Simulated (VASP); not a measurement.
Write the native input for VASP 6.6.1 that does the following.

```yaml
Task: single point
Functional: PBE
Potentials_or_basis: VASP PAW PBE potentials, release 64 (Pb_d, S)
Cutoff: 500 eV
k_mesh: 8 × 8 × 8, shifted
Occupations: fermi-dirac, width 0.01 eV
Spin: non-collinear spin, zero start, spin-orbit coupling
Starting_moments: "[[0.0, 0.0, 0.0], [0.0, 0.0, 0.0]] μB"
Dipole_correction: no
Further_INCAR_settings: ALGO = Normal; EDIFF = 1e-06; NBANDS = 32; ISYM = -1
```

The structure of PbS lies in POSCAR:

```
PbS
1.0
    0.0000000000      2.9650000000      2.9650000000
    2.9650000000      0.0000000000      2.9650000000
    2.9650000000      2.9650000000      0.0000000000
Pb S
1 1
Direct
    0.0000000000      0.0000000000      0.0000000000
    0.5000000000      0.5000000000      0.5000000000
```

These files were run (other wordings do the same):

INCAR

```
SYSTEM = PbS
PREC     = Accurate       ! precision mode
ENCUT    = 500            ! plane-wave cutoff, eV
EDIFF    = 1E-6           ! SCF threshold, eV
ISMEAR   = -1             ! smearing method
SIGMA    = 0.01           ! smearing width, eV
LREAL    = .False.        ! projectors in reciprocal space
LASPH    = .True.         ! aspherical terms in the spheres
NELM     = 200            ! most SCF steps
ALGO     = Normal         ! electronic algorithm
ISIF     = 2              ! what is computed and relaxed
LWAVE    = .False.        ! write WAVECAR
LCHARG   = .True.         ! write CHGCAR
MAGMOM   = 0 0 0 0 0 0    ! initial moments
LORBIT   = 11             ! projections on sites
LSORBIT  = .True.         ! spin-orbit coupling
GGA_COMPAT= .False.      
LORBMOM  = .True.       
GGA      = PE             ! functional
LVHAR    = .True.       
NBANDS   = 32             ! bands
ISYM     = -1           
KPAR     = 1
```

KPOINTS

```
explicit points
512
Reciprocal
  0.06250000   0.06250000   0.06250000 1
  0.06250000   0.06250000   0.18750000 1
  0.06250000   0.06250000   0.31250000 1
  0.06250000   0.06250000   0.43750000 1
  0.06250000   0.06250000   0.56250000 1
  0.06250000   0.06250000   0.68750000 1
[... 504 lines left out ...]
  0.93750000   0.93750000   0.81250000 1
  0.93750000   0.93750000   0.93750000 1
```

Potentials or basis: VASP PAW PBE potentials, release 64 (Pb_d, S).

Command:

```sh
$ cat potpaw_PBE.64/Pb_d/POTCAR potpaw_PBE.64/S/POTCAR > POTCAR
$ mpirun -np 4 vasp_ncl > vasp.out
```

Results of the run:

| Quantity | Value |
| --- | --- |
| Pressure | 1.9 GPa |
| Net moment | 0.00 μB per cell |
| Valence electrons inside the program's atomic spheres | Pb 11.85; S 3.68 |

Run time: 4.2 min on 4 MPI ranks on Intel(R) Xeon(R) 6975P-C (Granite Rapids), with other jobs on the host, peak memory 0.49 GiB a rank.
